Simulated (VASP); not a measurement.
# LiH17O9 in VASP: notebook

LiH17O9 is run at these levels: r2SCAN+D3(BJ); tasks: single point.

All numbers are computed with VASP 6.6.1; they aren't measurements. Logs are shortened: lines on timing, memory, paths and dates and some standing lists are left out, and cuts for length are marked.

## 1. The cell of the first run

The cell holds a disordered packing, 27 atoms: a = 6.703 Å, b = 6.719 Å, c = 6.693 Å, α = 90.00°, β = 90.00°, γ = 90.00°.

## 2. Single point, r2SCAN+D3(BJ)

Input file POSCAR:

```
LiH17O9
1.0
    6.7028450000      0.0000000000      0.0000000000
    0.0000000000      6.7189670000      0.0000000000
    0.0000000000      0.0000000000      6.6930970000
O H Li
9 17 1
Direct
    0.8648715583      0.1339193956      0.0457635680
    0.5231062332      0.8086659750      0.4635223425
    0.0049829587      0.7946013130      0.2834562236
    0.6176183397      0.6066855217      0.8149739948
    0.6564227578      0.1869334974      0.4831843913
    0.2899067486      0.3275503511      0.7013793465
    0.3941311488      0.0462124609      0.1213638470
    0.3075559706      0.5258546440      0.1353185229
    0.0718351685      0.3086039863      0.3601920008
    0.8919943696      0.2277135756      0.1610315822
    0.8764636509      0.2234867354     -0.0696239723
    0.6003719316      0.9257077762      0.4700663983
    0.5621791941      0.7470047107      0.5796868027
   -0.0559613120      0.8936046270      0.2017750527
   -0.0206031916      0.6649385240      0.2329713733
    0.5157362284      0.5080542887      0.7673727125
    0.5898540098      0.6083524447      0.9532806711
    0.5573006686      0.2413912734      0.3908205723
    0.7776846996      0.2596232427      0.4439798198
    0.2241436286      0.3294851723      0.5725301755
    0.3948025055      0.2304818583      0.6937894371
    0.5369809387      0.0894631571      0.1254725578
    0.3290841426      0.1301985856      0.0237408781
    0.2940989983      0.4617376451      0.0007619791
    0.2134914354      0.4560522473      0.2338379378
    0.1225300600      0.1764408130      0.3184026767
    0.3132102861      0.7983221230      0.2697704814
```

Input file INCAR.step1:

```
SYSTEM = LiH17O9
  PREC = Accurate
  ENCUT = 720
  ISMEAR = -1
  SIGMA = 0.02
  LREAL = .False.
  LASPH = .True.
  NELM = 120
  NBANDS = 56
  GGA = PE
  ALGO = Normal
  EDIFF = 1E-5
  LWAVE = .True.
  LCHARG = .False.
  GGA_COMPAT = .False.
```

Input file INCAR.step2:

```
SYSTEM = LiH17O9
  PREC = Accurate
  ENCUT = 720
  EDIFF = 1E-6
  ISMEAR = -1
  SIGMA = 0.02
  LREAL = .False.
  LASPH = .True.
  NELM = 120
  ALGO = Normal
  ISIF = 2
  LWAVE = .False.
  LCHARG = .False.
  METAGGA = R2SCAN
  LMIXTAU = .True.
  IVDW = 12
  VDW_S6 = 1.0
  VDW_S8 = 0.78981345
  VDW_A1 = 0.49484001
  VDW_A2 = 5.73083694
  NBANDS = 56
  ISTART = 1
  GGA_COMPAT = .False.
```

Input file KPOINTS:

```
regular mesh
0
Gamma
  1 1 1
  0 0 0
```

Potentials or basis: VASP PAW PBE potentials, release 64 (O, H, Li_sv).

Run with:

```sh
$ cat potpaw_PBE.64/O/POTCAR potpaw_PBE.64/H/POTCAR potpaw_PBE.64/Li_sv/POTCAR > POTCAR
$ cp INCAR.step1 INCAR
$ mpirun -np 1 vasp_gam > vasp.out
$ cp INCAR.step2 INCAR
$ mpirun -np 1 vasp_gam > vasp.out
```

OUTCAR:

```text
SYSTEM = LiH17O9
   PREC = Accurate
   ENCUT = 720
   EDIFF = 1E-6
   ISMEAR = -1
   LREAL = .False.
   LASPH = .True.
   NELM = 120
   ISIF = 2
   METAGGA = R2SCAN
   IVDW = 12
   ISTART = 1
 IVDW          = 12

 ion  position               nearest neighbor table
   1  0.865  0.134  0.046-  11 0.98  10 1.01
   2  0.523  0.809  0.464-  13 0.92  12 0.94  27 1.91
   3  0.005  0.795  0.283-  15 0.95  14 0.95  27 2.07
   4  0.618  0.607  0.815-  17 0.94  16 1.00
   5  0.656  0.187  0.483-  18 0.98  19 0.98
   6  0.290  0.328  0.701-  21 0.96  20 0.97
   7  0.394  0.046  0.121-  23 0.97  22 1.00  27 2.01
   8  0.308  0.526  0.135-  24 1.00  25 1.03  27 2.04
   9  0.072  0.309  0.360-  26 0.99
  10  0.892  0.228  0.161-   1 1.01
  11  0.876  0.223  0.930-   1 0.98
  12  0.600  0.926  0.470-   2 0.94
  13  0.562  0.747  0.580-   2 0.92
  14  0.944  0.894  0.202-   3 0.95
[... 10 lines left out ...]
  25  0.213  0.456  0.234-   8 1.03
  26  0.123  0.176  0.318-   9 0.99
  27  0.313  0.798  0.270-   2 1.91   7 2.01   8 2.04   3 2.07

  LATTYP: Found a simple orthorhombic cell.
 ALAT       =     6.6930970000
 B/A-ratio  =     1.0014564259
 C/A-ratio  =     1.0038651763

  Lattice vectors:

 A1 = (   0.0000000000,   0.0000000000,   6.6930970000)
 A2 = (   6.7028450000,   0.0000000000,   0.0000000000)
 A3 = (   0.0000000000,   6.7189670000,   0.0000000000)

Analysis of symmetry for initial positions (statically):
=====================================================================
 Subroutine PRICEL returns:
 Original cell was already a primitive cell.

 Routine SETGRP: Setting up the symmetry group for a
 simple orthorhombic supercell.

 Subroutine GETGRP returns: Found  1 space group operations
 (whereof  1 operations were pure point group operations)
 out of a pool of  8 trial point group operations.

The static configuration has the point symmetry C_1 .

Analysis of symmetry for dynamics (positions and initial velocities):
=====================================================================
 Subroutine PRICEL returns:
 Original cell was already a primitive cell.

 Routine SETGRP: Setting up the symmetry group for a
 simple orthorhombic supercell.

 Subroutine GETGRP returns: Found  1 space group operations
 (whereof  1 operations were pure point group operations)
 out of a pool of  8 trial point group operations.

The dynamic configuration has the point symmetry C_1 .

 Subroutine INISYM returns: Found  1 space group operations
 (whereof  1 operations are pure point group operations),
 and found     1 'primitive' translations

----------------------------------------------------------------------------------------

                                     Primitive cell

  volume of cell :     301.4316

  direct lattice vectors                    reciprocal lattice vectors
     6.702845000  0.000000000  0.000000000     0.149190381  0.000000000  0.000000000
     0.000000000  6.718967000  0.000000000     0.000000000  0.148832402  0.000000000
     0.000000000  0.000000000  6.693097000     0.000000000  0.000000000  0.149407666

  length of vectors
     6.702845000  6.718967000  6.693097000     0.149190381  0.148832402  0.149407666

  position of ions in fractional coordinates (direct lattice)
     0.864871558  0.133919396  0.045763568
     0.523106233  0.808665975  0.463522342
     0.004982959  0.794601313  0.283456224
     0.617618340  0.606685522  0.814973995
     0.656422758  0.186933497  0.483184391
     0.289906749  0.327550351  0.701379346
[... 19 lines left out ...]
     0.122530060  0.176440813  0.318402677
     0.313210286  0.798322123  0.269770481

  ion indices of the primitive-cell ions
   primitive index   ion index
                 1           1
                 2           2
                 3           3
                 4           4
                 5           5
                 6           6
[... 19 lines left out ...]
                26          26
                27          27

----------------------------------------------------------------------------------------

 KPOINTS: regular mesh

Automatic generation of k-mesh.
 Grid dimensions read from file:
 generate k-points for:    1    1    1

 Generating k-lattice:

  Cartesian coordinates                     Fractional coordinates (reciprocal lattice)
     0.149190381  0.000000000  0.000000000     1.000000000  0.000000000  0.000000000
     0.000000000  0.148832402  0.000000000     0.000000000  1.000000000  0.000000000
     0.000000000  0.000000000  0.149407666     0.000000000  0.000000000  1.000000000

  Length of vectors
     0.149190381  0.148832402  0.149407666

  Shift w.r.t. Gamma in fractional coordinates (k-lattice)
     0.000000000  0.000000000  0.000000000

 Subroutine IBZKPT returns following result:
 ===========================================

 Found      1 irreducible k-points:

 Following reciprocal coordinates:
            Coordinates               Weight
  0.000000  0.000000  0.000000      1.000000
   k-points           NKPTS =      1   k-points in BZ     NKDIM =      1   number of bands    NBANDS=     56
   number of dos      NEDOS =    301   number of ions     NIONS =     27
   total plane-waves  NPLWV = 216000
   dimension x,y,z NGX =    60 NGY =   60 NGZ =   60
   dimension x,y,z NGXF=   120 NGYF=  120 NGZF=  120
   ions per type =               9  17   1
   NGX,Y,Z   is equivalent  to a cutoff of  14.88, 14.85, 14.90 a.u.
   NGXF,Y,Z  is equivalent  to a cutoff of  29.76, 29.69, 29.81 a.u.
 SYSTEM =  LiH17O9
   PREC   = accura    normal or accurate (medium, high low for compatibility)
   ISTART =      1    job   : 0-new  1-cont  2-samecut
   ICHARG =      0    charge: 1-file 2-atom 10-const
   ISPIN  =      1    spin polarized calculation?
   LNONCOLLINEAR =      F non collinear calculations
   LSORBIT =      F    spin-orbit coupling
   LASPH  =      T    aspherical Exc in radial PAW
   ENCUT  =  720.0 eV  52.92 Ry    7.27 a.u.  14.66 14.70 14.64*2*pi/ulx,y,z
   NELM   =    120;   NELMIN=  2; NELMDL=  0     # of ELM steps
   EDIFF  = 0.1E-05   stopping-criterion for ELM
   LREAL  =      F    real-space projection
   EDIFFG = 0.1E-04   stopping-criterion for IOM
   NSW    =      0    number of steps for IOM
   IBRION =     -1    ionic relax: 0-MD 1-quasi-New 2-CG
   NFREE  =      0    steps in history (QN), initial steepest desc. (CG)
   ISIF   =      2    stress and relaxation
   ISYM   =      2    0-nonsym 1-usesym 2-fastsym
   POTIM  = 0.5000    time-step for ionic-motion
   TEBEG  =    0.0;   TEEND  =   0.0 temperature during run
   PSTRESS=    0.0 pullay stress
   NELECT =      74.0000    total number of electrons
   NUPDOWN=      -1.0000    fix difference up-down
   EMIN   =  10.00;   EMAX   =-10.00  energy-range for DOS
   EFERMI =   0.00;   METHOD = LEGACY
   ISMEAR =    -1;   SIGMA  =   0.02  broadening in eV -4-tet -1-fermi 0-gaus
   EFERMI_NEDOS =   21; number of points for ismear=-14 and -15
   IALGO  =     38    algorithm
   IMIX   =      4    mixing-type and parameters
     AMIX     =   0.40;   BMIX     =  1.00
     AMIX_MAG =   1.60;   BMIX_MAG =  1.00
  volume/ion in A,a.u.               =      11.16        75.34
  Fermi-wavevector in a.u.,A,eV,Ry     =   1.025075  1.937112 14.296724  1.050780
  Thomas-Fermi vector in A             =   2.158896
   LORBIT       =      0    0 simple, 1 ext, 2 COOP (PROOUT), +10 PAW based schemes
   METAGGA = R2SCAN    functional components
   LHFCALC =     F    Hartree Fock is set to
   AEXX    =    0.0000 exact exchange contribution
   IVDW    =    12    specifies the selected vdW correction
   LEPSILON=     F    determine dielectric tensor
   LRPA    =     F    only Hartree local field effects (RPA)
 non-spin polarized calculation
  energy-cutoff  :      720.00
  volume of cell :      301.43
 maximum number of plane-waves:      6603
 NGX is ok and might be reduce to    60

 number of electron      74.0000002 magnetization

 Free energy of the ion-electron system (eV)
  ---------------------------------------------------
  ext. energy  EPLUGINS =         0.00000000
  ---------------------------------------------------
  free energy    TOTEN  =      -142.00610445 eV

  energy without entropy =     -142.00610445  energy(sigma->0) =     -142.00610445

 E-fermi :  -2.7349     XC(G=0):  -6.6659

 val. band max:       -3.2810713269   @ k =   0.0000   0.0000   0.0000
 cond. band min:       0.7788333533   @ k =   0.0000   0.0000   0.0000
 fundamental gap:      4.0599046802
 Fermi energy:        -2.7349156724

 k-point     1 :       0.0000    0.0000    0.0000
  band No.  band energies     occupation
      1     -47.7599      2.00000
      2     -24.5558      2.00000
      3     -24.3441      2.00000
      4     -24.1605      2.00000
      5     -24.0190      2.00000
      6     -23.9191      2.00000
[... 41 lines left out ...]
     48       6.5979      0.00000
     49       6.7947      0.00000
 [bands above 49 left out]

------------------------ aborting loop because EDIFF is reached ----------------------------------------

 Edisp (eV)   -0.46404

 E8    (eV) :    -0.0740

  FORCE on cell =-STRESS in cart. coord.  units (eV):
  Direction    XX          YY          ZZ          XY          YZ          ZX
  --------------------------------------------------------------------------------------
  -------------------------------------------------------------------------------------
  Total      -4.40895    -0.85199    -1.01626    -1.04495    -1.61535     0.27263
  in kB     -23.43458    -4.52854    -5.40163    -5.55417    -8.58594     1.44910
  external pressure =      -11.12 kB  Pullay stress =        0.00 kB

 VOLUME and BASIS-vectors are now :
 -----------------------------------------------------------------------------
  energy-cutoff  :      720.00
  volume of cell :      301.43
      direct lattice vectors                 reciprocal lattice vectors
     6.702845000  0.000000000  0.000000000     0.149190381  0.000000000  0.000000000
     0.000000000  6.718967000  0.000000000     0.000000000  0.148832402  0.000000000
     0.000000000  0.000000000  6.693097000     0.000000000  0.000000000  0.149407666

 POSITION                                       TOTAL-FORCE (eV/Angst)
 -----------------------------------------------------------------------------------
      5.79710      0.89980      0.30630        -0.323256      1.441297      0.402463
      3.50630      5.43340      3.10240        -1.544430      0.150885     -2.393407
      0.03340      5.33890      1.89720         1.049353      0.337019      1.013884
      4.13980      4.07630      5.45470        -0.708339     -1.263262     -1.475689
      4.39990      1.25600      3.23400        -0.169820      0.704201     -0.772445
      1.94320      2.20080      4.69440         0.842677      0.321451      1.732765
[... 19 lines left out ...]
      0.82130      1.18550      2.13110        -0.278983      1.146187      0.439189
      2.09940      5.36390      1.80560        -0.059957     -0.136795     -0.235961
 -----------------------------------------------------------------------------------
    total drift:                                0.034121      0.004225      0.009637

  FREE ENERGIE OF THE ION-ELECTRON SYSTEM (eV)
  ---------------------------------------------------
  free  energy   TOTEN  =      -142.4701405589 eV

  energy  without entropy=     -142.4701405589  energy(sigma->0) =     -142.47014056
```

Wall time 4.5 min (1 thread of Intel Xeon 8481C, shared host); peak memory 0.53 GiB.

Results:

| Quantity | Value |
| --- | --- |
| Free energy | -142.4701 eV |
| Pressure | -1.1 GPa |
| Largest force | 3.304 eV/Å |
| Dispersion energy per atom | -0.017 eV |

Forces in eV/Å, atoms in the order of the input:
```
O   -0.323  1.441  0.402
O   -1.544  0.151 -2.393
O    1.049  0.337  1.014
O   -0.708 -1.263 -1.476
O   -0.170  0.704 -0.772
O    0.843  0.321  1.733
O    1.342  0.298  0.237
O    0.117 -0.264 -0.902
O    0.145 -0.623 -0.424
H    0.392 -0.685 -0.592
H   -0.041 -0.697  0.327
H    0.824  1.714 -0.316
H    0.556 -1.830  2.694
H   -0.507  0.325 -0.786
H   -0.385 -0.511 -0.380
H    0.736  0.765  0.091
H   -0.184  0.356  1.295
H    0.100 -0.153  0.465
H    0.433 -0.319  0.428
H   -1.071 -0.077 -1.147
H    0.211 -0.290 -0.338
H   -1.176 -0.520 -0.360
H   -0.030 -0.129  0.026
H   -0.276  0.756  1.398
H    0.007 -0.816 -0.426
H   -0.279  1.146  0.439
Li  -0.060 -0.137 -0.236
```

Caveat: the k points lie up to 0.94 Å⁻¹ apart, too coarse for converged energies, forces and pressures; the atoms stand as in a frame of molecular dynamics; the PAW data sets were made with another functional, which shifts forces and pressure a little.

[end of part 1 of 2]
